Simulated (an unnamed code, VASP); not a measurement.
# ZrC: VASP beside the unnamed code

POSCAR

```
ZrC
1.0
    0.0000000000      2.3320764232      2.3320764232
    2.3320764232      0.0000000000      2.3320764232
    2.3320764232      2.3320764232      0.0000000000
Zr C
1 1
Direct
    0.5000000000      0.5000000000      0.5000000000
    0.0000000000      0.0000000000      0.0000000000
```

INCAR.step1

```
SYSTEM = ZrC
PREC = Accurate
ENCUT = 520
ISMEAR = 0
SIGMA = 0.1
LREAL = .FALSE.
LASPH = .TRUE.
NELM = 60
NBANDS = 15
GGA = PE
ALGO = Normal
EDIFF = 1E-4
LWAVE = .TRUE.
LCHARG = .FALSE.
```

The input INCAR.step2:

```
SYSTEM = ZrC
PREC = Accurate
ENCUT = 520
EDIFF = 1E-6
ISMEAR = 0
SIGMA = 0.1
LREAL = .FALSE.
LASPH = .TRUE.
NELM = 60
ALGO = Normal
ISIF = 2
LWAVE = .FALSE.
LCHARG = .FALSE.
METAGGA = R2SCAN
LMIXTAU = .TRUE.
NBANDS = 15
ISTART = 1
```

Contents of KPOINTS:

```
regular mesh
0
G
  16 16 16
  0 0 0
```

Input for the unnamed code:

```yaml
crystal:
  lattice:
    - [0.0, 2.3320764232, 2.3320764232]
    - [2.3320764232, 0.0, 2.3320764232]
    - [2.3320764232, 2.3320764232, 0.0]
  atoms:
    - { symbol: Zr, position: [0.5, 0.5, 0.5] }
    - { symbol: C, position: [0.0, 0.0, 0.0] }
basis:
  ecutwfc: 500
kpoints:
  mp_grid: { grid: [16, 16, 16] }
hamiltonian:
  xc: r2scan
scf:
  occupations: { method: gaussian, width: 0.1 }
output:
  forces: true
  stress: true
  eigenvalues: true
  write_density: true
  write_potential: true
  elf: true
  volumetric_format: npy
```

Alike in both runs: task single point; functional r2SCAN; k mesh 16 × 16 × 16; occupations gaussian, width 0.1 eV; no spin polarisation.

|  | VASP | unnamed code |
| --- | --- | --- |
| version | VASP 6.6.1 | unnamed code |
| potentials or method | VASP PAW PBE potentials, release 64 (Zr_sv, C) | scalar-relativistic, plane waves, PAW |
| plane-wave cutoff (eV) | 520 | 500 |
| valence electrons in the cell | 16 | 16 |

The unnamed code gave:

| Item | Value |
| --- | --- |
| gap on the k mesh at the Fermi level (eV) | none |
| pressure (GPa) | 7.4 |

Problem. Which values does VASP return?

Solution. gap on the k mesh at the Fermi level (eV): none; pressure (GPa): 7.6.

VASP's potentials were made for PBE, not for r2SCAN. A gap of «none» marks a metal or a gap that the smearing closes.

Run times:

|  | VASP | unnamed code |
| --- | --- | --- |
| wall time | not given | 5.7 s |
| run on | 1 core | 1 thread |
| processor | Intel Xeon 8481C | Arm Neoverse V2 |
| launch command | `mpirun -np 1 vasp_std > vasp.out` | `dft run input.yaml --threads 1 --pin off --max-ram 2560MiB --backend cpu --events-out ev --progress --plain --runs-dir out` |

Each run was timed once on a host shared with other jobs, which can slow it. A run may also have computed things that aren't shown. The unnamed code was a development build.
